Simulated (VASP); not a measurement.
# EuNi3 in VASP: further runs

Runs on EuNi3. Level: PBEsol. Tasks: single point.

Program: VASP 6.6.1. These are calculated values, not measurements. Logs are shortened: lines on timing, memory, paths and dates and some standing lists are left out, and cuts for length are marked.

**1. The cell of the first run**

The structure is cubic, space group Pm-3m (No. 221). The conventional cell has a = 3.820 Å, b = 3.820 Å, c = 3.820 Å, α = 90.00°, β = 90.00°, γ = 90.00°. Within 3.6 Å of Eu (site symmetry m-3m) lie 12 Ni at 2.70 Å. Ni (site symmetry 4/mmm) has 4 Eu at 2.70 Å and 8 Ni at 2.70 Å within 3.6 Å.

**2. Single point, PBEsol, collinear spin**

INCAR reads:

```
SYSTEM = EuNi3
ALGO = Normal
EDIFF = 1E-6
ENCUT = 520
GGA = PS
ISIF = 2
ISMEAR = 0
ISPIN = 2
LASPH = .TRUE.
LCHARG = .FALSE.
LMAXMIX = 6
LORBIT = 11
LREAL = .FALSE.
LWAVE = .FALSE.
MAGMOM = 6.91 -0.26 -0.26 -0.26
NBANDS = 36
NELM = 150
PREC = Accurate
SIGMA = 0.05
```

KPOINTS reads:

```
k-points
0
G
  8 8 8
  0 0 0
```

POSCAR reads:

```
EuNi3
1.0
    3.8196107562      0.0000000000      0.0000000000
    0.0000000000      3.8196107562      0.0000000000
    0.0000000000      0.0000000000      3.8196107562
Eu Ni
1 3
Direct
    0.0000000000      0.0000000000      0.0000000000
    0.0000000000      0.5000000000      0.5000000000
    0.5000000000      0.5000000000      0.0000000000
    0.5000000000      0.0000000000      0.5000000000
```

Potentials or basis: VASP PAW PBE potentials, release 64 (Eu, Ni).

On the command line:

```bash
> cat potpaw_PBE.64/Eu/POTCAR potpaw_PBE.64/Ni/POTCAR > POTCAR
> mpirun -np 1 vasp_std > vasp.out
```

OUTCAR:

```text
SYSTEM = EuNi3
   EDIFF = 1E-6
   ENCUT = 520
   GGA = PS
   ISIF = 2
   ISMEAR = 0
   ISPIN = 2
   LASPH = .TRUE.
   LORBIT = 11
   LREAL = .FALSE.
   NELM = 150
   PREC = Accurate

 ion  position               nearest neighbor table
   1  0.000  0.000  0.000-   2 2.70   3 2.70   4 2.70   2 2.70   4 2.70   2 2.70   3 2.70   2 2.70
                             3 2.70   4 2.70   4 2.70   3 2.70
   2  0.000  0.500  0.500-   1 2.70   3 2.70   4 2.70   1 2.70   3 2.70   1 2.70   4 2.70   1 2.70
                             3 2.70   4 2.70   3 2.70   4 2.70
   3  0.500  0.500  0.000-   1 2.70   2 2.70   4 2.70   2 2.70   4 2.70   1 2.70   4 2.70   4 2.70
                             1 2.70   2 2.70   2 2.70   1 2.70
   4  0.500  0.000  0.500-   1 2.70   2 2.70   3 2.70   1 2.70   3 2.70   2 2.70   3 2.70   3 2.70
                             1 2.70   2 2.70   1 2.70   2 2.70

  LATTYP: Found a simple cubic cell.
 ALAT       =     3.8196107562

  Lattice vectors:

 A1 = (   3.8196107562,   0.0000000000,   0.0000000000)
 A2 = (   0.0000000000,   3.8196107562,   0.0000000000)
 A3 = (   0.0000000000,   0.0000000000,   3.8196107562)

Analysis of symmetry for initial positions (statically):
=====================================================================
 Subroutine PRICEL returns:
 Original cell was already a primitive cell.

 Routine SETGRP: Setting up the symmetry group for a
 simple cubic supercell.

 Subroutine GETGRP returns: Found 48 space group operations
 (whereof 48 operations were pure point group operations)
 out of a pool of 48 trial point group operations.

The static configuration has the point symmetry O_h .

Analysis of symmetry for dynamics (positions and initial velocities):
=====================================================================
 Subroutine PRICEL returns:
 Original cell was already a primitive cell.

 Routine SETGRP: Setting up the symmetry group for a
 simple cubic supercell.

 Subroutine GETGRP returns: Found 48 space group operations
 (whereof 48 operations were pure point group operations)
 out of a pool of 48 trial point group operations.

The dynamic configuration has the point symmetry O_h .

Analysis of structural, dynamic, and magnetic symmetry:
=====================================================================
 Subroutine PRICEL returns:
 Original cell was already a primitive cell.

 Routine SETGRP: Setting up the symmetry group for a
 simple cubic supercell.

 Subroutine GETGRP returns: Found 48 space group operations
 (whereof 48 operations were pure point group operations)
 out of a pool of 48 trial point group operations.

The overall configuration has the point symmetry O_h .

 Subroutine INISYM returns: Found 48 space group operations
 (whereof 48 operations are pure point group operations),
 and found     1 'primitive' translations

----------------------------------------------------------------------------------------

                                     Primitive cell

  volume of cell :      55.7259

  direct lattice vectors                    reciprocal lattice vectors
     3.819610756  0.000000000  0.000000000     0.261806782  0.000000000  0.000000000
     0.000000000  3.819610756  0.000000000     0.000000000  0.261806782  0.000000000
     0.000000000  0.000000000  3.819610756     0.000000000  0.000000000  0.261806782

  length of vectors
     3.819610756  3.819610756  3.819610756     0.261806782  0.261806782  0.261806782

  position of ions in fractional coordinates (direct lattice)
     0.000000000  0.000000000  0.000000000
     0.000000000  0.500000000  0.500000000
     0.500000000  0.500000000  0.000000000
     0.500000000  0.000000000  0.500000000

  ion indices of the primitive-cell ions
   primitive index   ion index
                 1           1
                 2           2
                 3           3
                 4           4

----------------------------------------------------------------------------------------

 KPOINTS: k-points

Automatic generation of k-mesh.
 Grid dimensions read from file:
 generate k-points for:    8    8    8

 Generating k-lattice:

  Cartesian coordinates                     Fractional coordinates (reciprocal lattice)
     0.032725848  0.000000000  0.000000000     0.125000000  0.000000000  0.000000000
     0.000000000  0.032725848  0.000000000     0.000000000  0.125000000  0.000000000
     0.000000000  0.000000000  0.032725848     0.000000000  0.000000000  0.125000000

  Length of vectors
     0.032725848  0.032725848  0.032725848

  Shift w.r.t. Gamma in fractional coordinates (k-lattice)
     0.000000000  0.000000000  0.000000000

 Subroutine IBZKPT returns following result:
 ===========================================

 Found     35 irreducible k-points:

 Following reciprocal coordinates:
            Coordinates               Weight
  0.000000  0.000000  0.000000      1.000000
  0.125000  0.000000  0.000000      6.000000
  0.250000  0.000000  0.000000      6.000000
  0.375000  0.000000  0.000000      6.000000
  0.500000  0.000000  0.000000      3.000000
  0.125000  0.125000  0.000000     12.000000
[... 16 lines left out ...]
  0.375000  0.375000  0.125000     24.000000
  0.500000  0.375000  0.125000     24.000000
 [... further k-points ...]
   k-points           NKPTS =     35   k-points in BZ     NKDIM =     35   number of bands    NBANDS=     36
   number of dos      NEDOS =    301   number of ions     NIONS =      4
   total plane-waves  NPLWV =  21952
   dimension x,y,z NGX =    28 NGY =   28 NGZ =   28
   dimension x,y,z NGXF=    56 NGYF=   56 NGZF=   56
   ions per type =               1   3
   NGX,Y,Z   is equivalent  to a cutoff of  12.19, 12.19, 12.19 a.u.
   NGXF,Y,Z  is equivalent  to a cutoff of  24.37, 24.37, 24.37 a.u.
 SYSTEM =  EuNi3
   PREC   = accura    normal or accurate (medium, high low for compatibility)
   ISTART =      0    job   : 0-new  1-cont  2-samecut
   ICHARG =      2    charge: 1-file 2-atom 10-const
   ISPIN  =      2    spin polarized calculation?
   LNONCOLLINEAR =      F non collinear calculations
   LSORBIT =      F    spin-orbit coupling
   LASPH  =      T    aspherical Exc in radial PAW
   ENCUT  =  520.0 eV  38.22 Ry    6.18 a.u.   7.10  7.10  7.10*2*pi/ulx,y,z
   NELM   =    150;   NELMIN=  2; NELMDL= -5     # of ELM steps
   EDIFF  = 0.1E-05   stopping-criterion for ELM
   LREAL  =      F    real-space projection
   EDIFFG = 0.1E-04   stopping-criterion for IOM
   NSW    =      0    number of steps for IOM
   IBRION =     -1    ionic relax: 0-MD 1-quasi-New 2-CG
   NFREE  =      0    steps in history (QN), initial steepest desc. (CG)
   ISIF   =      2    stress and relaxation
   ISYM   =      2    0-nonsym 1-usesym 2-fastsym
   POTIM  = 0.5000    time-step for ionic-motion
   TEBEG  =    0.0;   TEEND  =   0.0 temperature during run
   PSTRESS=    0.0 pullay stress
   NELECT =      47.0000    total number of electrons
   NUPDOWN=      -1.0000    fix difference up-down
   EMIN   =  10.00;   EMAX   =-10.00  energy-range for DOS
   EFERMI =   0.00;   METHOD = LEGACY
   ISMEAR =     0;   SIGMA  =   0.05  broadening in eV -4-tet -1-fermi 0-gaus
   EFERMI_NEDOS =   21; number of points for ismear=-14 and -15
   IALGO  =     38    algorithm
   IMIX   =      4    mixing-type and parameters
     AMIX     =   0.40;   BMIX     =  1.00
     AMIX_MAG =   1.60;   BMIX_MAG =  1.00
  volume/ion in A,a.u.               =      13.93        94.01
  Fermi-wavevector in a.u.,A,eV,Ry     =   1.546756  2.922944 32.551295  2.392453
  Thomas-Fermi vector in A             =   2.651946
   LORBIT       =     11    0 simple, 1 ext, 2 COOP (PROOUT), +10 PAW based schemes
   GGA     = PS    functional components
   LHFCALC =     F    Hartree Fock is set to
   AEXX    =    0.0000 exact exchange contribution
   IVDW    =     0    specifies the selected vdW correction
   LEPSILON=     F    determine dielectric tensor
   LRPA    =     F    only Hartree local field effects (RPA)
 spin polarized calculation
 Gauss-broadening in eV      SIGMA  =   0.05
  energy-cutoff  :      520.00
  volume of cell :       55.73
 maximum number of plane-waves:      1516
   NGX = 15   NGY = 15   NGZ = 15

 number of electron      47.0000094 magnetization       5.8413464

 Free energy of the ion-electron system (eV)
  ---------------------------------------------------
  ext. energy  EPLUGINS =         0.00000000
  ---------------------------------------------------
  free energy    TOTEN  =       -29.81694364 eV

  energy without entropy =      -29.80266711  energy(sigma->0) =      -29.80980537

 E-fermi :   6.8136     XC(G=0): -12.7766

 val. band max:        6.8080809084   @ k =   0.2500   0.2500   0.1250
 cond. band min:       6.8137429553   @ k =   0.3750   0.1250   0.0000
 fundamental gap:      0.0056620469
 Fermi energy:         6.8136179989

 spin component 1

 k-point     1 :       0.0000    0.0000    0.0000
  band No.  band energies     occupation
      1     -33.8448      1.00000
      2     -12.5100      1.00000
      3     -12.5100      1.00000
      4     -12.5100      1.00000
      5      -0.1593      1.00000
      6       2.8838      1.00000
[... 27 lines left out ...]
     34      13.4466      0.00000
     35      13.4466      0.00000

 k-point     2 :       0.1250    0.0000    0.0000
  band No.  band energies     occupation
      1     -33.8418      1.00000
      2     -12.5790      1.00000
      3     -12.5098      1.00000
      4     -12.5098      1.00000
      5       0.0728      1.00000
      6       2.9967      1.00000
[... 27 lines left out ...]
     34      13.5869      0.00000
     35      13.5869      0.00000
[... 796 lines left out ...]
     34      13.3192      0.00000
     35      14.6376      0.00000

 k-point    24 :       0.5000    0.3750    0.1250
  band No.  band energies     occupation
      1     -33.8082      1.00000
      2     -12.8714      1.00000
      3     -12.8096      1.00000
      4     -12.5481      1.00000
      5       2.9471      1.00000
      6       3.8397      1.00000
[... 27 lines left out ...]
     34      13.1668      0.00000
     35      14.6054      0.00000

 [... further k-points ...]

 spin component 2

 k-point     1 :       0.0000    0.0000    0.0000
  band No.  band energies     occupation
      1     -30.9975      1.00000
      2     -10.4580      1.00000
      3     -10.4580      1.00000
      4     -10.4580      1.00000
      5       0.0607      1.00000
      6       2.9743      1.00000
[... 27 lines left out ...]
     34      14.2322      0.00000
     35      14.2322      0.00000

 k-point     2 :       0.1250    0.0000    0.0000
  band No.  band energies     occupation
      1     -30.9935      1.00000
      2     -10.5496      1.00000
      3     -10.4581      1.00000
      4     -10.4581      1.00000
      5       0.3025      1.00000
      6       3.0859      1.00000
[... 27 lines left out ...]
     34      14.3466      0.00000
     35      14.3466      0.00000
[... 796 lines left out ...]
     34      14.2408      0.00000
     35      15.3358      0.00000

 k-point    24 :       0.5000    0.3750    0.1250
  band No.  band energies     occupation
      1     -30.9494      1.00000
      2     -10.9216      1.00000
      3     -10.8425      1.00000
      4     -10.5094      1.00000
      5       3.0804      1.00000
      6       3.9378      1.00000
[... 27 lines left out ...]
     34      14.1867      0.00000
     35      15.3942      0.00000

 [... further k-points ...]

 [bands above 35 left out]

------------------------ aborting loop because EDIFF is reached ----------------------------------------

  FORCE on cell =-STRESS in cart. coord.  units (eV):
  Direction    XX          YY          ZZ          XY          YZ          ZX
  --------------------------------------------------------------------------------------
  -------------------------------------------------------------------------------------
  Total        0.0611920      0.0611920      0.0611920      0.0000000      0.0000000     -0.0000000
  in kB        1.7593330      1.7593330      1.7593330      0.0000000      0.0000000     -0.0000000
  external PRESSURE =       1.7593330 kB  Pullay stress =       0.0000000 kB

 VOLUME and BASIS-vectors are now :
 -----------------------------------------------------------------------------
  energy-cutoff  :      520.00
  volume of cell :       55.73
      direct lattice vectors                 reciprocal lattice vectors
     3.819610756  0.000000000  0.000000000     0.261806782  0.000000000  0.000000000
     0.000000000  3.819610756  0.000000000     0.000000000  0.261806782  0.000000000
     0.000000000  0.000000000  3.819610756     0.000000000  0.000000000  0.261806782

 POSITION                                       TOTAL-FORCE (eV/Angst)
 -----------------------------------------------------------------------------------
      0.00000      0.00000      0.00000         0.000000      0.000000      0.000000
      0.00000      1.90981      1.90981         0.000000      0.000000      0.000000
      1.90981      1.90981      0.00000         0.000000      0.000000      0.000000
      1.90981      0.00000      1.90981         0.000000      0.000000      0.000000
 -----------------------------------------------------------------------------------
    total drift:                                0.000000      0.000000      0.000000

  FREE ENERGIE OF THE ION-ELECTRON SYSTEM (eV)
  ---------------------------------------------------
  free  energy   TOTEN  =       -29.8169436394 eV

  energy  without entropy=      -29.8026671052  energy(sigma->0) =      -29.80980537

 total charge

# of ion       s       p       d       f       tot
--------------------------------------------------
    1        2.104   5.682   0.818   6.358  14.961
    2        0.491   0.350   8.410   0.000   9.252
    3        0.491   0.350   8.410   0.000   9.252
    4        0.491   0.350   8.410   0.000   9.252
--------------------------------------------------
tot          3.578   6.733  26.048   6.358  42.718

 magnetization (x)

# of ion       s       p       d       f       tot
--------------------------------------------------
    1        0.003  -0.066   0.138   6.196   6.271
    2        0.006   0.018  -0.254   0.000  -0.230
    3        0.006   0.018  -0.254   0.000  -0.230
    4        0.006   0.018  -0.254   0.000  -0.230
--------------------------------------------------
tot          0.020  -0.012  -0.625   6.196   5.579
```

Wall time 3.2 min (1 thread of AMD EPYC 9R45 (Zen 5), shared host); peak memory 0.23 GiB.

What came out:

- Free energy: -29.8169 eV
- Pressure: 0.2 GPa
- Net moment: 5.84 μB per cell
- Site moments: Eu +6.27; Ni -0.23 μB
- Valence electrons inside the program's atomic spheres: Eu 14.96; Ni 9.25

Caveat: the PAW data sets were made with another functional, which shifts forces and pressure a little; spin-orbit coupling is left out, which moves the levels of the heavy elements; semilocal functionals describe open f shells poorly, which spoils levels, moments and volumes.

[end of part 1 of 2]
